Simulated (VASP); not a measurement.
# Cu (R-3m) in VASP: single point with r2SCAN

Aim: the single point of Cu with r2SCAN.

Everything below comes from runs of VASP 6.6.1. Logs are shortened: lines on timing, memory, paths and dates and some standing lists are left out, and cuts for length are marked.

## (1) The cell of the first run

It takes space group R-3m (No. 166, trigonal). The conventional cell has a = 3.100 Å, b = 3.100 Å, c = 8.624 Å, α = 90.00°, β = 90.00°, γ = 120.00°. Within 2.7 Å of Cu (site symmetry 3m) lie 6 Cu at 2.08 to 2.56 Å.

## (2) Single point, r2SCAN

Contents of POSCAR:

```
Cu
1.0
    1.5501307534      0.8949684078      2.8745316323
   -1.5501307534      0.8949684078      2.8745316323
    0.0000000000     -1.7899368155      2.8745316323
Cu
2
Direct
    0.2275400000      0.2275400000      0.2275400000
    0.7724600000      0.7724600000      0.7724600000
```

Contents of INCAR.step1:

```
  PREC = Accurate
  ENCUT = 660
  ISMEAR = 0
  SIGMA = 0.1
  LREAL = False
  LASPH = True
  NELM = 120
  NBANDS = 18
  GGA = PE
  ALGO = Normal
  EDIFF = 1E-5
  LWAVE = True
  LCHARG = False
  GGA_COMPAT = False
```

Contents of INCAR.step2:

```
  PREC = Accurate
  ENCUT = 660
  EDIFF = 1E-6
  ISMEAR = 0
  SIGMA = 0.1
  LREAL = False
  LASPH = True
  NELM = 120
  ALGO = Normal
  ISIF = 2
  LWAVE = False
  LCHARG = False
  METAGGA = R2SCAN
  LMIXTAU = True
  NBANDS = 18
  ISTART = 1
  GGA_COMPAT = False
```

Contents of KPOINTS:

```
Automatic mesh
0
Gamma
  9 9 9
```

Potentials or basis: VASP PAW PBE potentials, release 64 (Cu).

On the command line:

```sh
$ cat potpaw_PBE.64/Cu/POTCAR > POTCAR
$ cp INCAR.step1 INCAR
$ mpirun -np 1 vasp_std > vasp.out
$ cp INCAR.step2 INCAR
$ mpirun -np 1 vasp_std > vasp.out
```

OUTCAR:

```text
PREC = Accurate
   ENCUT = 660
   EDIFF = 1E-6
   ISMEAR = 0
   LREAL = False
   LASPH = True
   NELM = 120
   ISIF = 2
   METAGGA = R2SCAN
   ISTART = 1

 ion  position               nearest neighbor table
   1  0.228  0.228  0.228-   2 2.08   2 2.08   2 2.08   2 2.56   2 2.56   2 2.56
   2  0.772  0.772  0.772-   1 2.08   1 2.08   1 2.08   1 2.56   1 2.56   1 2.56

  LATTYP: Found a trigonal (rhomboedric) cell.
 ALAT       =     3.3862672530
 COS(alpha) =     0.5808936906

  Lattice vectors:

 A1 = (   1.5501307534,   0.8949684078,   2.8745316323)
 A2 = (  -1.5501307534,   0.8949684078,   2.8745316323)
 A3 = (   0.0000000000,  -1.7899368155,   2.8745316323)

Analysis of symmetry for initial positions (statically):
=====================================================================
 Subroutine PRICEL returns:
 Original cell was already a primitive cell.

 Routine SETGRP: Setting up the symmetry group for a
 trigonal (rhombohedral) supercell.

 Subroutine GETGRP returns: Found 12 space group operations
 (whereof 12 operations were pure point group operations)
 out of a pool of 12 trial point group operations.

The static configuration has the point symmetry D_3d.

Analysis of symmetry for dynamics (positions and initial velocities):
=====================================================================
 Subroutine PRICEL returns:
 Original cell was already a primitive cell.

 Routine SETGRP: Setting up the symmetry group for a
 trigonal (rhombohedral) supercell.

 Subroutine GETGRP returns: Found 12 space group operations
 (whereof 12 operations were pure point group operations)
 out of a pool of 12 trial point group operations.

The dynamic configuration has the point symmetry D_3d.

 Subroutine INISYM returns: Found 12 space group operations
 (whereof 12 operations are pure point group operations),
 and found     1 'primitive' translations

----------------------------------------------------------------------------------------

                                     Primitive cell

  volume of cell :      23.9273

  direct lattice vectors                    reciprocal lattice vectors
     1.550130753  0.894968408  2.874531632     0.322553436  0.186226313  0.115960920
    -1.550130753  0.894968408  2.874531632    -0.322553436  0.186226313  0.115960920
     0.000000000 -1.789936815  2.874531632     0.000000000 -0.372452626  0.115960920

  length of vectors
     3.386267253  3.386267253  3.386267253     0.390087033  0.390087033  0.390087033

  position of ions in fractional coordinates (direct lattice)
     0.227540000  0.227540000  0.227540000
     0.772460000  0.772460000  0.772460000

  ion indices of the primitive-cell ions
   primitive index   ion index
                 1           1
                 2           2

----------------------------------------------------------------------------------------

 KPOINTS: Automatic mesh

Automatic generation of k-mesh.
 Grid dimensions read from file:
 generate k-points for:    9    9    9

 Generating k-lattice:

  Cartesian coordinates                     Fractional coordinates (reciprocal lattice)
     0.035839271  0.020691813  0.012884547     0.111111111  0.000000000 -0.000000000
    -0.035839271  0.020691813  0.012884547     0.000000000  0.111111111 -0.000000000
     0.000000000 -0.041383625  0.012884547     0.000000000  0.000000000  0.111111111

  Length of vectors
     0.043343004  0.043343004  0.043343004

  Shift w.r.t. Gamma in fractional coordinates (k-lattice)
     0.000000000  0.000000000  0.000000000

 Subroutine IBZKPT returns following result:
 ===========================================

 Found     85 irreducible k-points:

 Following reciprocal coordinates:
            Coordinates               Weight
  0.000000  0.000000  0.000000      1.000000
  0.111111  0.000000  0.000000      6.000000
  0.222222 -0.000000  0.000000      6.000000
  0.333333 -0.000000  0.000000      6.000000
  0.444444 -0.000000  0.000000      6.000000
  0.111111  0.111111  0.000000      6.000000
[... 16 lines left out ...]
 -0.333333  0.333333  0.000000      6.000000
  0.444444  0.444444  0.000000      6.000000
 [... further k-points ...]
   k-points           NKPTS =     85   k-points in BZ     NKDIM =     85   number of bands    NBANDS=     18
   number of dos      NEDOS =    301   number of ions     NIONS =      2
   total plane-waves  NPLWV =  21952
   dimension x,y,z NGX =    28 NGY =   28 NGZ =   28
   dimension x,y,z NGXF=    56 NGYF=   56 NGZF=   56
   ions per type =               2
   NGX,Y,Z   is equivalent  to a cutoff of  13.75, 13.75, 13.75 a.u.
   NGXF,Y,Z  is equivalent  to a cutoff of  27.49, 27.49, 27.49 a.u.
 SYSTEM =  unknown system
   PREC   = accura    normal or accurate (medium, high low for compatibility)
   ISTART =      1    job   : 0-new  1-cont  2-samecut
   ICHARG =      0    charge: 1-file 2-atom 10-const
   ISPIN  =      1    spin polarized calculation?
   LNONCOLLINEAR =      F non collinear calculations
   LSORBIT =      F    spin-orbit coupling
   LASPH  =      T    aspherical Exc in radial PAW
   ENCUT  =  660.0 eV  48.51 Ry    6.96 a.u.   7.09  7.09  7.09*2*pi/ulx,y,z
   NELM   =    120;   NELMIN=  2; NELMDL=  0     # of ELM steps
   EDIFF  = 0.1E-05   stopping-criterion for ELM
   LREAL  =      F    real-space projection
   EDIFFG = 0.1E-04   stopping-criterion for IOM
   NSW    =      0    number of steps for IOM
   IBRION =     -1    ionic relax: 0-MD 1-quasi-New 2-CG
   NFREE  =      0    steps in history (QN), initial steepest desc. (CG)
   ISIF   =      2    stress and relaxation
   ISYM   =      2    0-nonsym 1-usesym 2-fastsym
   POTIM  = 0.5000    time-step for ionic-motion
   TEBEG  =    0.0;   TEEND  =   0.0 temperature during run
   PSTRESS=    0.0 pullay stress
   NELECT =      22.0000    total number of electrons
   NUPDOWN=      -1.0000    fix difference up-down
   EMIN   =  10.00;   EMAX   =-10.00  energy-range for DOS
   EFERMI =   0.00;   METHOD = LEGACY
   ISMEAR =     0;   SIGMA  =   0.10  broadening in eV -4-tet -1-fermi 0-gaus
   EFERMI_NEDOS =   21; number of points for ismear=-14 and -15
   IALGO  =     38    algorithm
   IMIX   =      4    mixing-type and parameters
     AMIX     =   0.40;   BMIX     =  1.00
     AMIX_MAG =   1.60;   BMIX_MAG =  1.00
  volume/ion in A,a.u.               =      11.96        80.73
  Fermi-wavevector in a.u.,A,eV,Ry     =   1.591907  3.008267 34.479432  2.534167
  Thomas-Fermi vector in A             =   2.690374
   LORBIT       =      0    0 simple, 1 ext, 2 COOP (PROOUT), +10 PAW based schemes
   METAGGA = R2SCAN    functional components
   LHFCALC =     F    Hartree Fock is set to
   AEXX    =    0.0000 exact exchange contribution
   IVDW    =     0    specifies the selected vdW correction
   LEPSILON=     F    determine dielectric tensor
   LRPA    =     F    only Hartree local field effects (RPA)
 non-spin polarized calculation
 Gauss-broadening in eV      SIGMA  =   0.10
  energy-cutoff  :      660.00
  volume of cell :       23.93
 maximum number of plane-waves:       939
   NGX = 15   NGY = 15   NGZ = 15

 number of electron      21.9999998 magnetization

 Free energy of the ion-electron system (eV)
  ---------------------------------------------------
  ext. energy  EPLUGINS =         0.00000000
  ---------------------------------------------------
  free energy    TOTEN  =       -19.71959942 eV

  energy without entropy =      -19.71635806  energy(sigma->0) =      -19.71797874

 E-fermi :   7.2349     XC(G=0): -13.4443

 val. band max:        7.2248048428   @ k =  -0.3333   0.2222   0.2222
 cond. band min:       7.2687622122   @ k =  -0.3333   0.4444   0.3333
 fundamental gap:      0.0439573694
 Fermi energy:         7.2348722964

 k-point     1 :       0.0000    0.0000    0.0000
  band No.  band energies     occupation
      1      -2.1291      2.00000
      2       2.3960      2.00000
      3       2.3960      2.00000
      4       2.6627      2.00000
      5       2.7536      2.00000
      6       2.7536      2.00000
[... 10 lines left out ...]
     17      25.4509      0.00000
     18      25.4509      0.00000

 k-point     2 :       0.1111    0.0000    0.0000
  band No.  band energies     occupation
      1      -1.8195      2.00000
      2       2.3885      2.00000
      3       2.4525      2.00000
      4       2.7315      2.00000
      5       2.8093      2.00000
      6       2.8780      2.00000
[... 10 lines left out ...]
     17      25.7260      0.00000
     18      26.1255      0.00000

 k-point     3 :       0.2222   -0.0000    0.0000
  band No.  band energies     occupation
      1      -0.9167      2.00000
      2       2.4372      2.00000
      3       2.6369      2.00000
      4       2.7236      2.00000
      5       3.1207      2.00000
      6       3.2046      2.00000
[... 10 lines left out ...]
     17      23.8356      0.00000
     18      24.0878      0.00000

 k-point     4 :       0.3333   -0.0000    0.0000
  band No.  band energies     occupation
      1       0.4626      2.00000
      2       2.4951      2.00000
      3       2.8598      2.00000
      4       2.9414      2.00000
      5       3.4647      2.00000
      6       3.6273      2.00000
[... 375 lines left out ...]
      4       3.2441      2.00000
      5       3.4500      2.00000
      6       4.1245      2.00000
[... 10 lines left out ...]
     17      27.5386      0.00000
     18      29.6201      0.00000

 k-point    23 :      -0.3333    0.3333    0.0000
  band No.  band energies     occupation
      1       2.2472      2.00000
      2       2.8039      2.00000
      3       3.1246      2.00000
      4       3.3556      2.00000
      5       3.3859      2.00000
      6       3.8163      2.00000
[... 10 lines left out ...]
     17      26.5186      0.00000
     18      29.0884      0.00000

 k-point    24 :       0.4444    0.4444    0.0000
  band No.  band energies     occupation
      1       1.8329      2.00000
      2       2.0287      2.00000
      3       2.8003      2.00000
      4       3.2891      2.00000
      5       4.4219      2.00000
      6       4.4735      2.00000
[... 10 lines left out ...]
     17      32.2410      0.00000
     18      33.2198      0.00000

 [... further k-points ...]
[... 5 lines left out ...]
  --------------------------------------------------------------------------------------
  -------------------------------------------------------------------------------------
  Total        5.2273229      5.2273229      4.0639317      0.0000000      0.0000000      0.0000000
  in kB      350.0221495    350.0221495    272.1213400      0.0000000      0.0000000      0.0000000
  external PRESSURE =     324.0552130 kB  Pullay stress =       0.0000000 kB

 VOLUME and BASIS-vectors are now :
 -----------------------------------------------------------------------------
  energy-cutoff  :      660.00
  volume of cell :       23.93
      direct lattice vectors                 reciprocal lattice vectors
     1.550130753  0.894968408  2.874531632     0.322553436  0.186226313  0.115960920
    -1.550130753  0.894968408  2.874531632    -0.322553436  0.186226313  0.115960920
     0.000000000 -1.789936815  2.874531632     0.000000000 -0.372452626  0.115960920

 POSITION                                       TOTAL-FORCE (eV/Angst)
 -----------------------------------------------------------------------------------
      0.00000      0.00000      1.96221         0.000000      0.000000      4.505077
      0.00000      0.00000      6.66138         0.000000     -0.000000     -4.505077
 -----------------------------------------------------------------------------------
    total drift:                               -0.000000      0.000000     -0.000000

  FREE ENERGIE OF THE ION-ELECTRON SYSTEM (eV)
  ---------------------------------------------------
  free  energy   TOTEN  =       -19.7195994152 eV

  energy  without entropy=      -19.7163580649  energy(sigma->0) =      -19.71797874
```

It used 180 s of CPU time on 1 thread of Intel(R) Xeon(R) Processor (Emerald Rapids), on a shared host.

Results:

* Free energy: -19.7196 eV
* Pressure: 32.4 GPa
* Largest force: 4.505 eV/Å
* Band gap on the k mesh: zero (bands 11 and 12 overlap by 1.37 eV)

Forces on the atoms (eV/Å):
```
Cu   0.000  0.000  4.505
Cu   0.000  0.000 -4.505
```

Stress tensor (GPa, compression positive):
```
35.00  0.00  0.00
 0.00 35.00  0.00
 0.00  0.00 27.21
```

Caveat: the stress differs along the axes, from 27 to 35 GPa; the PAW data sets were made with another functional, which shifts forces and pressure a little.

The gap in the log of VASP goes by the Fermi energy; the results here count the filled bands.